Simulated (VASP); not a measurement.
# TiAl3Ni2 (P-3m1) in VASP: a series of runs

Runs on TiAl3Ni2. Level: PBE. Tasks: single point, relaxation of shape and atoms at fixed volume.

Program: VASP 6.6.1. These are calculated values, not measurements. Logs are shortened: lines on timing, memory, paths and dates and some standing lists are left out, and cuts for length are marked.

**1. The cell of the first run**

The structure is trigonal, space group P-3m1 (No. 164). The conventional cell has a = 4.183 Å, b = 4.183 Å, c = 5.430 Å, α = 90.00°, β = 90.00°, γ = 120.00°. Ti (site symmetry -3m) has 8 Al at 2.71 to 2.76 Å and 6 Ni at 2.78 Å within 3.6 Å. Al (site symmetry 3m) has 5 Ni at 2.42 to 2.72 Å and 3 Ti at 2.76 Å and 3 Al at 2.78 Å within 3.2 Å. Within 3.6 Å of Al (site symmetry -3m) lie 2 Ti at 2.71 Å and 6 Ni at 2.76 Å and 6 Al at 2.78 Å. Ni (site symmetry 3m) has 8 Al at 2.42 to 2.76 Å and 3 Ti at 2.78 Å within 3.2 Å.

**2. Single point, PBE**

INCAR

```
PREC = Accurate
ENCUT = 550
EDIFF = 1E-6
ISMEAR = 0
SIGMA = 0.1
LREAL = False
LASPH = True
NELM = 300
ALGO = All
ISIF = 2
LWAVE = False
LCHARG = False
GGA = PE
NBANDS = 30
GGA_COMPAT = False
ISEARCH = 1
KPAR = 4
```

KPOINTS

```
Automatic mesh
0
Gamma
  12 12 8
```

POSCAR

```
TiAl3Ni2
1.0
    4.1826857160      0.0000000289      0.0000000000
   -2.0913428830      3.6223120717      0.0000000000
    0.0000000000      0.0000000000      5.4299758000
Ti Al Ni
1 3 2
Direct
    0.0000000000      0.0000000000      0.5000000000
    0.3333333333      0.6666666667      0.2537020000
    0.6666666667      0.3333333333      0.7462980000
    0.0000000000      0.0000000000      0.0000000000
    0.3333333333      0.6666666667      0.7532830000
    0.6666666667      0.3333333333      0.2467170000
```

Potentials or basis: VASP PAW PBE potentials, release 64 (Ti_sv, Al, Ni).

Command:

```console
$ cat potpaw_PBE.64/Ti_sv/POTCAR potpaw_PBE.64/Al/POTCAR potpaw_PBE.64/Ni/POTCAR > POTCAR
$ mpirun -np 4 vasp_std > vasp.out
```

OUTCAR:

```text
PREC = Accurate
   ENCUT = 550
   EDIFF = 1E-6
   ISMEAR = 0
   LREAL = False
   LASPH = True
   NELM = 300
   ISIF = 2
   GGA = PE

 ion  position               nearest neighbor table
   1  0.000  0.000  0.500-   4 2.71   4 2.71   2 2.76   3 2.76   3 2.76   2 2.76   3 2.76   2 2.76
                             6 2.78   5 2.78   6 2.78   5 2.78   5 2.78   6 2.78
   2  0.333  0.667  0.254-   6 2.42   6 2.42   6 2.42   5 2.71   5 2.72   1 2.76   1 2.76   1 2.76
                             4 2.78   4 2.78   4 2.78
   3  0.667  0.333  0.746-   5 2.42   5 2.42   5 2.42   6 2.71   6 2.72   1 2.76   1 2.76   1 2.76
                             4 2.78   4 2.78   4 2.78
   4  0.000  0.000  0.000-   1 2.71   1 2.71   6 2.76   5 2.76   6 2.76   5 2.76   6 2.76   5 2.76
                             3 2.78   2 2.78   2 2.78   3 2.78   3 2.78   2 2.78
   5  0.333  0.667  0.753-   3 2.42   3 2.42   3 2.42   2 2.71   2 2.72   4 2.76   4 2.76   4 2.76
                             1 2.78   1 2.78   1 2.78
   6  0.667  0.333  0.247-   2 2.42   2 2.42   2 2.42   3 2.71   3 2.72   4 2.76   4 2.76   4 2.76
                             1 2.78   1 2.78   1 2.78

  LATTYP: Found a hexagonal cell.
 ALAT       =     4.1826857160
 C/A-ratio  =     1.2982031567

  Lattice vectors:

 A1 = (   4.1826857160,   0.0000000289,   0.0000000000)
 A2 = (  -2.0913428830,   3.6223120717,   0.0000000000)
 A3 = (   0.0000000000,   0.0000000000,   5.4299758000)

Analysis of symmetry for initial positions (statically):
=====================================================================
 Subroutine PRICEL returns:
 Original cell was already a primitive cell.

 Routine SETGRP: Setting up the symmetry group for a
 hexagonal supercell.

 Subroutine GETGRP returns: Found 12 space group operations
 (whereof 12 operations were pure point group operations)
 out of a pool of 24 trial point group operations.

The static configuration has the point symmetry D_3d.

Analysis of symmetry for dynamics (positions and initial velocities):
=====================================================================
 Subroutine PRICEL returns:
 Original cell was already a primitive cell.

 Routine SETGRP: Setting up the symmetry group for a
 hexagonal supercell.

 Subroutine GETGRP returns: Found 12 space group operations
 (whereof 12 operations were pure point group operations)
 out of a pool of 24 trial point group operations.

The dynamic configuration has the point symmetry D_3d.

 Subroutine INISYM returns: Found 12 space group operations
 (whereof 12 operations are pure point group operations),
 and found     1 'primitive' translations
[... 107 lines left out ...]
   IBRION =     -1    ionic relax: 0-MD 1-quasi-New 2-CG
   NFREE  =      0    steps in history (QN), initial steepest desc. (CG)
   ISIF   =      2    stress and relaxation
   ISYM   =      2    0-nonsym 1-usesym 2-fastsym
   POTIM  = 0.5000    time-step for ionic-motion
   TEBEG  =    0.0;   TEEND  =   0.0 temperature during run
   PSTRESS=    0.0 pullay stress
   NELECT =      41.0000    total number of electrons
   NUPDOWN=      -1.0000    fix difference up-down
   EMIN   =  10.00;   EMAX   =-10.00  energy-range for DOS
   EFERMI =   0.00;   METHOD = LEGACY
   ISMEAR =     0;   SIGMA  =   0.10  broadening in eV -4-tet -1-fermi 0-gaus
   EFERMI_NEDOS =   21; number of points for ismear=-14 and -15
   IALGO  =     58    algorithm
   IMIX   =      4    mixing-type and parameters
     AMIX     =   0.40;   BMIX     =  1.00
     AMIX_MAG =   1.60;   BMIX_MAG =  1.00
  volume/ion in A,a.u.               =      13.71        92.53
  Fermi-wavevector in a.u.,A,eV,Ry     =   1.297945  2.452761 22.921225  1.684662
  Thomas-Fermi vector in A             =   2.429305
   LORBIT       =      0    0 simple, 1 ext, 2 COOP (PROOUT), +10 PAW based schemes
   GGA     = PE    functional components
   LHFCALC =     F    Hartree Fock is set to
   AEXX    =    0.0000 exact exchange contribution
   IVDW    =     0    specifies the selected vdW correction
   LEPSILON=     F    determine dielectric tensor
   LRPA    =     F    only Hartree local field effects (RPA)
 non-spin polarized calculation
 Gauss-broadening in eV      SIGMA  =   0.10
  energy-cutoff  :      550.00
  volume of cell :       82.27
 maximum number of plane-waves:      2436
   NGX = 15   NGY = 15   NGZ = 21

 number of electron      40.9999995 magnetization

 Free energy of the ion-electron system (eV)
  ---------------------------------------------------
  ext. energy  EPLUGINS =         0.00000000
  ---------------------------------------------------
  free energy    TOTEN  =       -33.07436568 eV

  energy without entropy =      -33.05699070  energy(sigma->0) =      -33.06567819

 E-fermi :   9.0639     XC(G=0): -11.5308

 val. band max:        9.0615039701   @ k =   0.0000   0.2500   0.1250
 cond. band min:       9.0647369153   @ k =  -0.0833   0.3333   0.3750
 fundamental gap:      0.0032329452
 Fermi energy:         9.0639034934

 k-point     1 :       0.0000    0.0000    0.0000
  band No.  band energies     occupation
      1     -47.8507      2.00000
      2     -24.1646      2.00000
      3     -24.1646      2.00000
      4     -24.0568      2.00000
      5      -1.1515      2.00000
      6       3.2086      2.00000
[... 781 lines left out ...]
     29      13.8857      0.00000
     30      14.2767      0.00000

 [... further k-points ...]

------------------------ aborting loop because EDIFF is reached ----------------------------------------

  FORCE on cell =-STRESS in cart. coord.  units (eV):
  Direction    XX          YY          ZZ          XY          YZ          ZX
  --------------------------------------------------------------------------------------
  -------------------------------------------------------------------------------------
  Total        0.0422936      0.0422936      0.0033272      0.0000000      0.0000000     -0.0000000
  in kB        0.8236572      0.8236573      0.0647969      0.0000000      0.0000000     -0.0000000
  external PRESSURE =       0.5707038 kB  Pullay stress =       0.0000000 kB

 VOLUME and BASIS-vectors are now :
 -----------------------------------------------------------------------------
  energy-cutoff  :      550.00
  volume of cell :       82.27
      direct lattice vectors                 reciprocal lattice vectors
     4.182685716  0.000000029  0.000000000     0.239080836  0.138033387  0.000000000
    -2.091342883  3.622312072  0.000000000    -0.000000002  0.276066771  0.000000000
     0.000000000  0.000000000  5.429975800     0.000000000  0.000000000  0.184162883

 POSITION                                       TOTAL-FORCE (eV/Angst)
 -----------------------------------------------------------------------------------
      0.00000      0.00000      2.71499        -0.000000      0.000000     -0.000000
     -0.00000      2.41487      1.37760         0.000000     -0.000000      0.008938
      2.09134      1.20744      4.05238         0.000000      0.000000     -0.008938
      0.00000      0.00000      0.00000        -0.000000      0.000000     -0.000000
     -0.00000      2.41487      4.09031        -0.000000     -0.000000      0.003346
      2.09134      1.20744      1.33967        -0.000000      0.000000     -0.003346
 -----------------------------------------------------------------------------------
    total drift:                               -0.000000      0.000000      0.000000

  FREE ENERGIE OF THE ION-ELECTRON SYSTEM (eV)
  ---------------------------------------------------
  free  energy   TOTEN  =       -33.0743656791 eV

  energy  without entropy=      -33.0569919866  energy(sigma->0) =      -33.06567883
```

OSZICAR:

```text
N       E                     dE             d eps       ncg     rms           ort
DAV:   1     0.321132849021E+03    0.32113E+03   -0.20436E+04  3930   0.171E+03
DAV:   2    -0.800671663511E+01   -0.32914E+03   -0.31850E+03  3930   0.387E+02
DAV:   3    -0.361292617109E+02   -0.28123E+02   -0.27308E+02  3930   0.115E+02
DAV:   4    -0.379434402037E+02   -0.18142E+01   -0.17953E+01  3930   0.236E+01
DAV:   5    -0.379852142858E+02   -0.41774E-01   -0.41768E-01  3930   0.336E+00
SDA:   6    -0.942559647916E+01    0.28560E+02   -0.41768E-01  3930   0.313E+03   0.000E+00
CGA:   7    -0.290422340541E+02   -0.19617E+02   -0.23458E+02  3930   0.271E+02  -0.424E+02
CGA:   8    -0.318362471060E+02   -0.27940E+01   -0.23190E+01  3930   0.316E+01   0.249E+01
CGA:   9    -0.327102004514E+02   -0.87395E+00   -0.91013E+00  3930   0.241E+01  -0.333E+00
CGA:  10    -0.328974891359E+02   -0.18729E+00   -0.19735E+00  3930   0.719E+00  -0.410E-01
CGA:  11    -0.330083420128E+02   -0.11085E+00   -0.11098E+00  3930   0.295E+00   0.427E-03
CGA:  12    -0.330416358216E+02   -0.33294E-01   -0.33167E-01  3930   0.143E+00  -0.420E-03
[... 12 lines left out ...]
CGA:  25    -0.330743650097E+02   -0.21630E-05   -0.21717E-05  3930   0.263E-05   0.688E-06
CGA:  26    -0.330743656791E+02   -0.66936E-06   -0.67519E-06  3930   0.388E-05  -0.757E-07
   1 F= -.33074366E+02 E0= -.33065679E+02  d E =-.173737E-01
```

stdout:

```text
POSCAR found type information on POSCAR TiAlNi
 POSCAR found :  3 types and       6 ions
 scaLAPACK will be used
 LDA part: xc-table for (Slater+PW92), standard interpolation
 POSCAR, INCAR and KPOINTS ok, starting setup
[... 40 lines left out ...]
 gam= 0.378 trial= 0.333  step=  0.3092 mean=  0.3331
 gam= 0.984 g(H,U,f)=  0.860E-05 0.515E-05 0.176E-06 ort(H,U,f) = 0.299E-05-0.254E-05-0.892E-07
 gam= 0.984 trial= 0.331  step=  0.3042 mean=  0.3307
 gam= 0.189 g(H,U,f)=  0.240E-05 0.219E-06 0.101E-07 ort(H,U,f) = 0.314E-06 0.352E-06 0.218E-07
 gam= 0.189 trial= 0.328  step=  0.4890 mean=  0.3281
 gam= 1.476 g(H,U,f)=  0.205E-05 0.178E-05 0.542E-07 ort(H,U,f) = 0.470E-06-0.525E-06-0.214E-07
 gam= 1.476 trial= 0.344  step=  0.2394 mean=  0.3442
 final diagonalization occupied
```

It took 1.7 min on 4 MPI ranks of Intel Xeon Platinum 8488C (Sapphire Rapids), shared host; peak memory 0.73 GiB.

Results:

| Item | Value |
| --- | --- |
| Free energy | -33.0744 eV |
| Pressure | 0.1 GPa |
| Largest force | 0.009 eV/Å |
| Band gap on the k mesh | zero (an odd number of electrons rules out a gap without spin polarisation) |

Forces in eV/Å, atoms in the order of the input:
```
Ti   0.000  0.000  0.000
Al   0.000  0.000  0.009
Al   0.000  0.000 -0.009
Al   0.000  0.000  0.000
Ni   0.000  0.000  0.003
Ni   0.000  0.000 -0.003
```

(Part 1 of 3 ends here.)
